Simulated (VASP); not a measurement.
# Na16B (a cell with a defect) in VASP: further runs

The runs below take Na16B (a cell with a defect) through single point, with PBE.

Everything below comes from runs of VASP 6.6.1. Logs are shortened: lines on timing, memory, paths and dates and some standing lists are left out, and cuts for length are marked.

### 1 The cell of the first run

The cell holds a defect, 17 atoms: a = 8.460 Å, b = 8.460 Å, c = 8.460 Å, α = 90.00°, β = 90.00°, γ = 90.00°.

### 2 Single point, PBE

INCAR

```
SYSTEM = Na16B
PREC = Accurate ; ENCUT = 520
EDIFF = 1E-6 ; ISMEAR = 0
SIGMA = 0.05 ; LREAL = Auto
LASPH = .TRUE. ; NELM = 60
ALGO = Normal ; ISIF = 2
LWAVE = .FALSE. ; LCHARG = .FALSE.
GGA = PE ; NBANDS = 72
```

KPOINTS

```
Automatic mesh
0
G
  2 2 2
  0 0 0
```

POSCAR

```
Na16B
1.0
    8.4600000000      0.0000000000      0.0000000000
    0.0000000000      8.4600000000      0.0000000000
    0.0000000000      0.0000000000      8.4600000000
Na B
16 1
Direct
   -0.0002731377     -0.0733343255      0.0439233541
    0.4999084870      0.0397481543      0.0259970791
    0.0000139133      0.5202746273     -0.0450602925
   -0.0002737466     -0.0725140784      0.4558733372
    0.2052729360      0.3226814624      0.2495715715
    0.4997676956      0.4750960605     -0.0377912014
    0.4999087034      0.0399926427      0.4735624408
    0.7945310923      0.3230603072      0.2495736271
    0.0000175717      0.5204137648      0.5440636537
    0.2936373415      0.7296291956      0.2501604714
    0.2236600308      0.2098722579      0.7498658884
    0.4997656741      0.4746920890      0.5375792499
    0.7057988673      0.7296646337      0.2501608768
    0.7760302650      0.2099909127      0.7498629178
    0.2877141841      0.7756365200      0.7496218780
    0.7120813395      0.7754319066      0.7496215224
   -0.0003052173      0.6236869692      0.2494329256
```

Potentials or basis: VASP PAW PBE potentials, release 64 (Na_pv, B).

Run with:

```bash
$ cat potpaw_PBE.64/Na_pv/POTCAR potpaw_PBE.64/B/POTCAR > POTCAR
$ mpirun -np 1 vasp_std > vasp.out
```

OUTCAR:

```text
SYSTEM = Na16B
   PREC = Accurate
   ENCUT = 520
   EDIFF = 1E-6
   ISMEAR = 0
   LREAL = Auto
   LASPH = .TRUE.
   NELM = 60
   ISIF = 2
   GGA = PE

 ion  position               nearest neighbor table
   1  1.000  0.927  0.044-
   2  0.500  0.040  0.026-
   3  0.000  0.520  0.955-
   4  1.000  0.927  0.456-
   5  0.205  0.323  0.250-
   6  0.500  0.475  0.962-
[... 9 lines left out ...]
  16  0.712  0.775  0.750-
  17  1.000  0.624  0.249-

  LATTYP: Found a simple cubic cell.
 ALAT       =     8.4600000000

  Lattice vectors:

 A1 = (   8.4600000000,   0.0000000000,   0.0000000000)
 A2 = (   0.0000000000,   8.4600000000,   0.0000000000)
 A3 = (   0.0000000000,   0.0000000000,   8.4600000000)

Analysis of symmetry for initial positions (statically):
=====================================================================
 Subroutine PRICEL returns:
 Original cell was already a primitive cell.

 Routine SETGRP: Setting up the symmetry group for a
 simple cubic supercell.

 Subroutine GETGRP returns: Found  1 space group operations
 (whereof  1 operations were pure point group operations)
 out of a pool of 48 trial point group operations.

The static configuration has the point symmetry C_1 .

Analysis of symmetry for dynamics (positions and initial velocities):
=====================================================================
 Subroutine PRICEL returns:
 Original cell was already a primitive cell.

 Routine SETGRP: Setting up the symmetry group for a
 simple cubic supercell.

 Subroutine GETGRP returns: Found  1 space group operations
 (whereof  1 operations were pure point group operations)
 out of a pool of 48 trial point group operations.

The dynamic configuration has the point symmetry C_1 .

 Subroutine INISYM returns: Found  1 space group operations
 (whereof  1 operations are pure point group operations),
 and found     1 'primitive' translations

----------------------------------------------------------------------------------------

                                     Primitive cell

  volume of cell :     605.4957

  direct lattice vectors                    reciprocal lattice vectors
     8.460000000  0.000000000  0.000000000     0.118203310  0.000000000  0.000000000
     0.000000000  8.460000000  0.000000000     0.000000000  0.118203310  0.000000000
     0.000000000  0.000000000  8.460000000     0.000000000  0.000000000  0.118203310

  length of vectors
     8.460000000  8.460000000  8.460000000     0.118203310  0.118203310  0.118203310

  position of ions in fractional coordinates (direct lattice)
     0.999726862  0.926665675  0.043923354
     0.499908487  0.039748154  0.025997079
     0.000013913  0.520274627  0.954939708
     0.999726253  0.927485922  0.455873337
     0.205272936  0.322681462  0.249571571
     0.499767696  0.475096061  0.962208799
[... 9 lines left out ...]
     0.712081340  0.775431907  0.749621522
     0.999694783  0.623686969  0.249432926

  ion indices of the primitive-cell ions
   primitive index   ion index
                 1           1
                 2           2
                 3           3
                 4           4
                 5           5
                 6           6
[... 9 lines left out ...]
                16          16
                17          17

----------------------------------------------------------------------------------------

 KPOINTS: Automatic mesh

Automatic generation of k-mesh.
 Grid dimensions read from file:
 generate k-points for:    2    2    2

 Generating k-lattice:

  Cartesian coordinates                     Fractional coordinates (reciprocal lattice)
     0.059101655  0.000000000  0.000000000     0.500000000  0.000000000  0.000000000
     0.000000000  0.059101655  0.000000000     0.000000000  0.500000000  0.000000000
     0.000000000  0.000000000  0.059101655     0.000000000  0.000000000  0.500000000

  Length of vectors
     0.059101655  0.059101655  0.059101655

  Shift w.r.t. Gamma in fractional coordinates (k-lattice)
     0.000000000  0.000000000  0.000000000

 Subroutine IBZKPT returns following result:
 ===========================================

 Found      8 irreducible k-points:

 Following reciprocal coordinates:
            Coordinates               Weight
  0.000000  0.000000  0.000000      1.000000
  0.500000  0.000000  0.000000      1.000000
  0.000000  0.500000  0.000000      1.000000
  0.000000  0.000000  0.500000      1.000000
  0.500000  0.500000  0.000000      1.000000
  0.000000  0.500000  0.500000      1.000000
  0.500000  0.000000  0.500000      1.000000
  0.500000  0.500000  0.500000      1.000000
   k-points           NKPTS =      8   k-points in BZ     NKDIM =      8   number of bands    NBANDS=     72
   number of dos      NEDOS =    301   number of ions     NIONS =     17
   total plane-waves  NPLWV = 262144
   dimension x,y,z NGX =    64 NGY =   64 NGZ =   64
   dimension x,y,z NGXF=   128 NGYF=  128 NGZF=  128
   ions per type =              16   1
   NGX,Y,Z   is equivalent  to a cutoff of  12.58, 12.58, 12.58 a.u.
   NGXF,Y,Z  is equivalent  to a cutoff of  25.15, 25.15, 25.15 a.u.
 SYSTEM =  Na16B
   PREC   = accura    normal or accurate (medium, high low for compatibility)
   ISTART =      0    job   : 0-new  1-cont  2-samecut
   ICHARG =      2    charge: 1-file 2-atom 10-const
   ISPIN  =      1    spin polarized calculation?
   LNONCOLLINEAR =      F non collinear calculations
   LSORBIT =      F    spin-orbit coupling
   LASPH  =      T    aspherical Exc in radial PAW
   ENCUT  =  520.0 eV  38.22 Ry    6.18 a.u.  15.73 15.73 15.73*2*pi/ulx,y,z
   NELM   =     60;   NELMIN=  2; NELMDL= -5     # of ELM steps
   EDIFF  = 0.1E-05   stopping-criterion for ELM
   LREAL  =      T    real-space projection
   EDIFFG = 0.1E-04   stopping-criterion for IOM
   NSW    =      0    number of steps for IOM
   IBRION =     -1    ionic relax: 0-MD 1-quasi-New 2-CG
   NFREE  =      0    steps in history (QN), initial steepest desc. (CG)
   ISIF   =      2    stress and relaxation
   ISYM   =      2    0-nonsym 1-usesym 2-fastsym
   POTIM  = 0.5000    time-step for ionic-motion
   TEBEG  =    0.0;   TEEND  =   0.0 temperature during run
   PSTRESS=    0.0 pullay stress
   NELECT =     115.0000    total number of electrons
   NUPDOWN=      -1.0000    fix difference up-down
   EMIN   =  10.00;   EMAX   =-10.00  energy-range for DOS
   EFERMI =   0.00;   METHOD = LEGACY
   ISMEAR =     0;   SIGMA  =   0.05  broadening in eV -4-tet -1-fermi 0-gaus
   EFERMI_NEDOS =   21; number of points for ismear=-14 and -15
   IALGO  =     38    algorithm
   IMIX   =      4    mixing-type and parameters
     AMIX     =   0.40;   BMIX     =  1.00
     AMIX_MAG =   1.60;   BMIX_MAG =  1.00
  volume/ion in A,a.u.               =      35.62       240.36
  Fermi-wavevector in a.u.,A,eV,Ry     =   0.941031  1.778290 12.048484  0.885539
  Thomas-Fermi vector in A             =   2.068501
   LORBIT       =      0    0 simple, 1 ext, 2 COOP (PROOUT), +10 PAW based schemes
   GGA     = PE    functional components
   LHFCALC =     F    Hartree Fock is set to
   AEXX    =    0.0000 exact exchange contribution
   IVDW    =     0    specifies the selected vdW correction
   LEPSILON=     F    determine dielectric tensor
   LRPA    =     F    only Hartree local field effects (RPA)
 non-spin polarized calculation
 Gauss-broadening in eV      SIGMA  =   0.05
  energy-cutoff  :      520.00
  volume of cell :      605.50
 maximum number of plane-waves:     16384
 NGX is ok and might be reduce to    64

 number of electron     115.0000014 magnetization

 Free energy of the ion-electron system (eV)
  ---------------------------------------------------
  ext. energy  EPLUGINS =         0.00000000
  ---------------------------------------------------
  free energy    TOTEN  =       -24.41125359 eV

  energy without entropy =      -24.37987393  energy(sigma->0) =      -24.39556376

 E-fermi :   0.2669     XC(G=0):  -6.5432

 val. band max:        0.2619084701   @ k =   0.0000   0.5000   0.5000
 cond. band min:       0.2774058871   @ k =   0.0000   0.5000   0.5000
 fundamental gap:      0.0154974169
 Fermi energy:         0.2668618576

 k-point     1 :       0.0000    0.0000    0.0000
  band No.  band energies     occupation
      1     -24.6318      2.00000
      2     -24.6308      2.00000
      3     -24.6297      2.00000
      4     -24.6296      2.00000
      5     -24.6194      2.00000
      6     -24.6188      2.00000
[... 61 lines left out ...]
     68       2.3929      0.00000
     69       2.5582      0.00000

 k-point     2 :       0.5000    0.0000    0.0000
  band No.  band energies     occupation
      1     -24.6321      2.00000
      2     -24.6306      2.00000
      3     -24.6291      2.00000
      4     -24.6285      2.00000
      5     -24.6193      2.00000
      6     -24.6190      2.00000
[... 61 lines left out ...]
     68       2.0409      0.00000
     69       2.5033      0.00000

 k-point     3 :       0.0000    0.5000    0.0000
  band No.  band energies     occupation
      1     -24.6317      2.00000
      2     -24.6306      2.00000
      3     -24.6296      2.00000
      4     -24.6295      2.00000
      5     -24.6197      2.00000
      6     -24.6189      2.00000
[... 349 lines left out ...]
     68       2.4915      0.00000
     69       2.6102      0.00000

 k-point     8 :       0.5000    0.5000    0.5000
  band No.  band energies     occupation
      1     -24.6322      2.00000
      2     -24.6302      2.00000
      3     -24.6300      2.00000
      4     -24.6252      2.00000
      5     -24.6198      2.00000
      6     -24.6188      2.00000
[... 61 lines left out ...]
     68       2.6076      0.00000
     69       2.6384      0.00000
 [bands above 69 left out]

------------------------ aborting loop because EDIFF is reached ----------------------------------------

  FORCE on cell =-STRESS in cart. coord.  units (eV):
  Direction    XX          YY          ZZ          XY          YZ          ZX
  --------------------------------------------------------------------------------------
  -------------------------------------------------------------------------------------
  Total       -0.8307608     -0.4866272     -0.8228461     -0.0011400      0.0030869     -0.0002965
  in kB       -2.1982420     -1.2876442     -2.1772991     -0.0030166      0.0081680     -0.0007847
  external PRESSURE =      -1.8877284 kB  Pullay stress =       0.0000000 kB

 VOLUME and BASIS-vectors are now :
 -----------------------------------------------------------------------------
  energy-cutoff  :      520.00
  volume of cell :      605.50
      direct lattice vectors                 reciprocal lattice vectors
     8.460000000  0.000000000  0.000000000     0.118203310  0.000000000  0.000000000
     0.000000000  8.460000000  0.000000000     0.000000000  0.118203310  0.000000000
     0.000000000  0.000000000  8.460000000     0.000000000  0.000000000  0.118203310

 POSITION                                       TOTAL-FORCE (eV/Angst)
 -----------------------------------------------------------------------------------
      8.45769      7.83959      0.37159         0.000305     -0.003300     -0.000429
      4.22923      0.33627      0.21994        -0.000209      0.001112     -0.000220
      0.00012      4.40152      8.07879        -0.000166      0.002077     -0.005502
      8.45768      7.84653      3.85669         0.000178     -0.005287     -0.000572
      1.73661      2.72989      2.11138         0.002115      0.003769      0.000103
      4.22803      4.01931      8.14029         0.000101     -0.003034      0.002403
[... 9 lines left out ...]
      6.02421      6.56015      6.34180         0.002901      0.001902      0.000098
      8.45742      5.27639      2.11020         0.000892      0.006186      0.002317
 -----------------------------------------------------------------------------------
    total drift:                                0.000660     -0.000007      0.000887

  FREE ENERGIE OF THE ION-ELECTRON SYSTEM (eV)
  ---------------------------------------------------
  free  energy   TOTEN  =       -24.4112535948 eV

  energy  without entropy=      -24.3798739274  energy(sigma->0) =      -24.39556376
```

Wall time 12 min (1 thread of Intel Xeon Platinum 8488C (Sapphire Rapids), shared host); peak memory 0.64 GiB.

What came out:

| Item | Value |
| --- | --- |
| Free energy | -24.4113 eV |
| Pressure | -0.2 GPa |
| Largest force | 0.007 eV/Å |
| Band gap on the k mesh | zero (an odd number of electrons rules out a gap without spin polarisation) |

Forces on the atoms (eV/Å):
```
Na   0.000 -0.003  0.000
Na   0.000  0.001  0.000
Na   0.000  0.002 -0.006
Na   0.000 -0.005 -0.001
Na   0.002  0.004  0.000
Na   0.000 -0.003  0.002
Na   0.000  0.001  0.000
Na  -0.003  0.003  0.000
Na   0.000  0.002  0.006
Na   0.006 -0.003  0.000
Na   0.000 -0.001  0.000
Na   0.000 -0.003 -0.003
Na  -0.006 -0.003  0.000
Na   0.000 -0.001  0.000
Na  -0.003  0.002  0.000
Na   0.003  0.002  0.000
B    0.001  0.006  0.002
```

Caveat: the k points lie up to 0.37 Å⁻¹ apart, too coarse for converged energies and pressures of a metal.

(Continued in part 2 of 2.)
